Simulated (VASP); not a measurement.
# Tl2Zn (Cmmm) in VASP: single point with PBE

Aim: the single point of Tl2Zn with PBE.

All numbers are computed with VASP 6.6.1; they aren't measurements. Logs are shortened: lines on timing, memory, paths and dates and some standing lists are left out, and cuts for length are marked.

## 1. The cell of the first run

Symmetry: Cmmm, No. 65, orthorhombic system. Conventional cell: a = 6.322 Å, b = 6.969 Å, c = 3.870 Å, α = 90.00°, β = 90.00°, γ = 90.00°. Zn (site symmetry mmm) has 8 Tl at 3.05 Å and 2 Zn at 3.87 Å within 4.0 Å. Within 4.0 Å of Tl (site symmetry 2/m) lie 4 Zn at 3.05 Å and 6 Tl at 3.16 to 3.87 Å.

The cell was generated, and may not be a known phase.

## 2. Single point, PBE

The input, INCAR:

```
ALGO     = Normal         # electronic algorithm
EDIFF    = 1E-6           # SCF threshold, eV
ENCUT    = 500            # plane-wave cutoff, eV
GGA      = PE             # functional
GGA_COMPAT= False        
ISIF     = 2              # what is computed and relaxed
ISMEAR   = 0              # smearing method
LASPH    = True           # aspherical terms in the spheres
LCHARG   = True           # write CHGCAR
LELF     = True           # ELF
LREAL    = False          # projectors in reciprocal space
LVHAR    = True         
LWAVE    = False          # write WAVECAR
NBANDS   = 26             # bands
NELM     = 120            # most SCF steps
PREC     = Accurate       # precision mode
SIGMA    = 0.1            # smearing width, eV
```

The input, KPOINTS:

```
k-points
0
Gamma
  4 4 4
```

The input, POSCAR:

```
Tl2Zn
1.0
    3.1609312287     -3.4847360617      0.0000000000
    3.1609312287      3.4847360617      0.0000000000
    0.0000000000      0.0000000000      3.8702083003
Zn Tl
1 2
Direct
    0.5000000000      0.5000000000      0.0000000000
    0.0000000000      0.5000000000      0.5000000000
    0.5000000000      0.0000000000      0.5000000000
```

Potentials or basis: VASP PAW PBE potentials, release 64 (Zn, Tl_d).

The run is started by

```bash
$ cat potpaw_PBE.64/Zn/POTCAR potpaw_PBE.64/Tl_d/POTCAR > POTCAR
$ mpirun -np 1 vasp_std > vasp.out
```

OUTCAR:

```text
EDIFF = 1E-6
   ENCUT = 500
   GGA = PE
   ISIF = 2
   ISMEAR = 0
   LASPH = True
   LREAL = False
   NELM = 120
   PREC = Accurate

 ion  position               nearest neighbor table
   1  0.500  0.500  0.000-   2 3.05   3 3.05   2 3.05   3 3.05   3 3.05   3 3.05   2 3.05   2 3.05

   2  0.000  0.500  0.500-   1 3.05   1 3.05   1 3.05   1 3.05   3 3.16   3 3.16   3 3.48   3 3.48

   3  0.500  0.000  0.500-   1 3.05   1 3.05   1 3.05   1 3.05   2 3.16   2 3.16   2 3.48   2 3.48

  LATTYP: Found a base centered orthorhombic cell.
 ALAT       =     6.3218624574
 B/A-ratio  =     1.1024396956
 C/A-ratio  =     0.6121943219

  Lattice vectors:

 A1 = (   3.1609312287,  -3.4847360617,   0.0000000000)
 A2 = (   3.1609312287,   3.4847360617,   0.0000000000)
 A3 = (   0.0000000000,   0.0000000000,   3.8702083003)

Analysis of symmetry for initial positions (statically):
=====================================================================
 Subroutine PRICEL returns:
 Original cell was already a primitive cell.

 Routine SETGRP: Setting up the symmetry group for a
 base centered orthorhombic supercell.

 Subroutine GETGRP returns: Found  8 space group operations
 (whereof  8 operations were pure point group operations)
 out of a pool of  8 trial point group operations.

The static configuration has the point symmetry D_2h.

Analysis of symmetry for dynamics (positions and initial velocities):
=====================================================================
 Subroutine PRICEL returns:
 Original cell was already a primitive cell.

 Routine SETGRP: Setting up the symmetry group for a
 base centered orthorhombic supercell.

 Subroutine GETGRP returns: Found  8 space group operations
 (whereof  8 operations were pure point group operations)
 out of a pool of  8 trial point group operations.

The dynamic configuration has the point symmetry D_2h.

 Subroutine INISYM returns: Found  8 space group operations
 (whereof  8 operations are pure point group operations),
 and found     1 'primitive' translations

----------------------------------------------------------------------------------------

                                     Primitive cell

  volume of cell :      85.2608

  direct lattice vectors                    reciprocal lattice vectors
     3.160931229 -3.484736062  0.000000000     0.158181233 -0.143482890  0.000000000
     3.160931229  3.484736062  0.000000000     0.158181233  0.143482890  0.000000000
     0.000000000  0.000000000  3.870208300     0.000000000  0.000000000  0.258384025

  length of vectors
     4.704771158  4.704771158  3.870208300     0.213561799  0.213561799  0.258384025

  position of ions in fractional coordinates (direct lattice)
     0.500000000  0.500000000  0.000000000
     0.000000000  0.500000000  0.500000000
     0.500000000  0.000000000  0.500000000

  ion indices of the primitive-cell ions
   primitive index   ion index
                 1           1
                 2           2
                 3           3

----------------------------------------------------------------------------------------

 KPOINTS: k-points

Automatic generation of k-mesh.
 Grid dimensions read from file:
 generate k-points for:    4    4    4

 Generating k-lattice:

  Cartesian coordinates                     Fractional coordinates (reciprocal lattice)
     0.039545308 -0.035870722  0.000000000     0.250000000  0.000000000  0.000000000
     0.039545308  0.035870722  0.000000000     0.000000000  0.250000000  0.000000000
     0.000000000  0.000000000  0.064596006     0.000000000  0.000000000  0.250000000

  Length of vectors
     0.053390450  0.053390450  0.064596006

  Shift w.r.t. Gamma in fractional coordinates (k-lattice)
     0.000000000  0.000000000  0.000000000

 Subroutine IBZKPT returns following result:
 ===========================================

 Found     21 irreducible k-points:

 Following reciprocal coordinates:
            Coordinates               Weight
  0.000000  0.000000  0.000000      1.000000
  0.250000 -0.000000  0.000000      4.000000
  0.500000 -0.000000  0.000000      2.000000
  0.250000  0.250000  0.000000      2.000000
  0.500000  0.250000  0.000000      4.000000
 -0.250000  0.250000  0.000000      2.000000
[... 13 lines left out ...]
 -0.250000  0.250000  0.500000      2.000000
  0.500000  0.500000  0.500000      1.000000
   k-points           NKPTS =     21   k-points in BZ     NKDIM =     21   number of bands    NBANDS=     26
   number of dos      NEDOS =    301   number of ions     NIONS =      3
   total plane-waves  NPLWV =  36288
   dimension x,y,z NGX =    36 NGY =   36 NGZ =   28
   dimension x,y,z NGXF=    72 NGYF=   72 NGZF=   56
   ions per type =               1   2
   NGX,Y,Z   is equivalent  to a cutoff of  12.72, 12.72, 12.03 a.u.
   NGXF,Y,Z  is equivalent  to a cutoff of  25.44, 25.44, 24.05 a.u.
 SYSTEM =  unknown system
   PREC   = accura    normal or accurate (medium, high low for compatibility)
   ISTART =      0    job   : 0-new  1-cont  2-samecut
   ICHARG =      2    charge: 1-file 2-atom 10-const
   ISPIN  =      1    spin polarized calculation?
   LNONCOLLINEAR =      F non collinear calculations
   LSORBIT =      F    spin-orbit coupling
   LASPH  =      T    aspherical Exc in radial PAW
   ENCUT  =  500.0 eV  36.75 Ry    6.06 a.u.   8.58  8.58  7.06*2*pi/ulx,y,z
   NELM   =    120;   NELMIN=  2; NELMDL= -5     # of ELM steps
   EDIFF  = 0.1E-05   stopping-criterion for ELM
   LREAL  =      F    real-space projection
   EDIFFG = 0.1E-04   stopping-criterion for IOM
   NSW    =      0    number of steps for IOM
   IBRION =     -1    ionic relax: 0-MD 1-quasi-New 2-CG
   NFREE  =      0    steps in history (QN), initial steepest desc. (CG)
   ISIF   =      2    stress and relaxation
   ISYM   =      2    0-nonsym 1-usesym 2-fastsym
   POTIM  = 0.5000    time-step for ionic-motion
   TEBEG  =    0.0;   TEEND  =   0.0 temperature during run
   PSTRESS=    0.0 pullay stress
   NELECT =      38.0000    total number of electrons
   NUPDOWN=      -1.0000    fix difference up-down
   EMIN   =  10.00;   EMAX   =-10.00  energy-range for DOS
   EFERMI =   0.00;   METHOD = LEGACY
   ISMEAR =     0;   SIGMA  =   0.10  broadening in eV -4-tet -1-fermi 0-gaus
   EFERMI_NEDOS =   21; number of points for ismear=-14 and -15
   IALGO  =     38    algorithm
   IMIX   =      4    mixing-type and parameters
     AMIX     =   0.40;   BMIX     =  1.00
     AMIX_MAG =   1.60;   BMIX_MAG =  1.00
  volume/ion in A,a.u.               =      28.42       191.79
  Fermi-wavevector in a.u.,A,eV,Ry     =   1.250507  2.363116 21.276366  1.563769
  Thomas-Fermi vector in A             =   2.384498
   LORBIT       =      0    0 simple, 1 ext, 2 COOP (PROOUT), +10 PAW based schemes
   GGA     = PE    functional components
   LHFCALC =     F    Hartree Fock is set to
   AEXX    =    0.0000 exact exchange contribution
   IVDW    =     0    specifies the selected vdW correction
   LEPSILON=     F    determine dielectric tensor
   LRPA    =     F    only Hartree local field effects (RPA)
 non-spin polarized calculation
 Gauss-broadening in eV      SIGMA  =   0.10
  energy-cutoff  :      500.00
  volume of cell :       85.26
 maximum number of plane-waves:      2185
 NGX is ok and might be reduce to    36

 number of electron      37.9999967 magnetization

 Free energy of the ion-electron system (eV)
  ---------------------------------------------------
  ext. energy  EPLUGINS =         0.00000000
  ---------------------------------------------------
  free energy    TOTEN  =        -4.88354789 eV

  energy without entropy =       -4.87160819  energy(sigma->0) =       -4.87757804

 E-fermi :   4.3756     XC(G=0):  -9.5588

 val. band max:        4.3617344091   @ k =  -0.2500   0.2500   0.0000
 cond. band min:       4.3885381310   @ k =  -0.2500   0.2500   0.5000
 fundamental gap:      0.0268037219
 Fermi energy:         4.3756206295

 k-point     1 :       0.0000    0.0000    0.0000
  band No.  band energies     occupation
      1      -7.6742      2.00000
      2      -7.4922      2.00000
      3      -7.3498      2.00000
      4      -7.2555      2.00000
      5      -7.1306      2.00000
      6      -7.0423      2.00000
[... 18 lines left out ...]
     25      12.0009      0.00000
     26      12.5381      0.00000

 k-point     2 :       0.2500   -0.0000    0.0000
  band No.  band energies     occupation
      1      -7.5293      2.00000
      2      -7.3802      2.00000
      3      -7.2913      2.00000
      4      -7.2049      2.00000
      5      -7.1132      2.00000
      6      -7.0783      2.00000
[... 18 lines left out ...]
     25      10.7597      0.00000
     26      11.9308      0.00000

 k-point     3 :       0.5000   -0.0000    0.0000
  band No.  band energies     occupation
      1      -7.2087      2.00000
      2      -7.1963      2.00000
      3      -7.1556      2.00000
      4      -7.1370      2.00000
      5      -7.1279      2.00000
      6      -7.1114      2.00000
[... 18 lines left out ...]
     25      10.1462      0.00000
     26      13.4934      0.00000

 k-point     4 :       0.2500    0.2500    0.0000
  band No.  band energies     occupation
      1      -7.3523      2.00000
      2      -7.2327      2.00000
      3      -7.2157      2.00000
      4      -7.1803      2.00000
      5      -7.1683      2.00000
      6      -7.0706      2.00000
[... 18 lines left out ...]
     25      11.2323      0.00000
     26      12.0797      0.00000
[... 409 lines left out ...]
      1      -7.4373      2.00000
      2      -7.3950      2.00000
      3      -7.2098      2.00000
      4      -7.1824      2.00000
      5      -7.1570      2.00000
      6      -7.0695      2.00000
[... 18 lines left out ...]
     25      11.8696      0.00000
     26      12.6621      0.00000

 k-point    20 :      -0.2500    0.2500    0.5000
  band No.  band energies     occupation
      1      -7.6046      2.00000
      2      -7.4023      2.00000
      3      -7.3033      2.00000
      4      -7.1610      2.00000
      5      -7.1173      2.00000
      6      -7.0264      2.00000
[... 18 lines left out ...]
     25      11.3270      0.00000
     26      11.4658      0.00000

 k-point    21 :       0.5000    0.5000    0.5000
  band No.  band energies     occupation
      1      -7.5743      2.00000
      2      -7.4732      2.00000
      3      -7.2591      2.00000
      4      -7.2308      2.00000
      5      -7.1774      2.00000
      6      -7.0263      2.00000
[... 18 lines left out ...]
     25      14.6045      0.00000
     26      14.7882      0.00000

------------------------ aborting loop because EDIFF is reached ----------------------------------------

  FORCE on cell =-STRESS in cart. coord.  units (eV):
  Direction    XX          YY          ZZ          XY          YZ          ZX
  --------------------------------------------------------------------------------------
  -------------------------------------------------------------------------------------
  Total        1.8252668     -0.5144907      0.2286420      0.0000000      0.0000000      0.0000000
  in kB       34.2994895     -9.6680485      4.2965251      0.0000000      0.0000000      0.0000000
  external PRESSURE =       9.6426554 kB  Pullay stress =       0.0000000 kB

 VOLUME and BASIS-vectors are now :
 -----------------------------------------------------------------------------
  energy-cutoff  :      500.00
  volume of cell :       85.26
      direct lattice vectors                 reciprocal lattice vectors
     3.160931229 -3.484736062  0.000000000     0.158181233 -0.143482890  0.000000000
     3.160931229  3.484736062  0.000000000     0.158181233  0.143482890  0.000000000
     0.000000000  0.000000000  3.870208300     0.000000000  0.000000000  0.258384025

 POSITION                                       TOTAL-FORCE (eV/Angst)
 -----------------------------------------------------------------------------------
      3.16093      0.00000      0.00000        -0.000000      0.000000      0.000000
      1.58047      1.74237      1.93510         0.000000     -0.000000      0.000000
      1.58047     -1.74237      1.93510         0.000000     -0.000000      0.000000
 -----------------------------------------------------------------------------------
    total drift:                                0.000000      0.000000      0.000000

  FREE ENERGIE OF THE ION-ELECTRON SYSTEM (eV)
  ---------------------------------------------------
  free  energy   TOTEN  =        -4.8835478933 eV

  energy  without entropy=       -4.8716081939  energy(sigma->0) =       -4.87757804
```

Wall time 45 s (1 thread of Intel Xeon 8481C, shared host); peak memory 0.2 GiB.

Results:

* Free energy: -4.8835 eV
* Pressure: 1.0 GPa
* Band gap on the k mesh: zero (bands 19 and 20 overlap by 3.05 eV)

Caveat: the k points lie up to 0.41 Å⁻¹ apart, too coarse for converged energies and pressures of a metal; spin-orbit coupling is left out, which moves the levels of the heavy elements.

The gap in the log of VASP goes by the Fermi energy; the results here count the filled bands.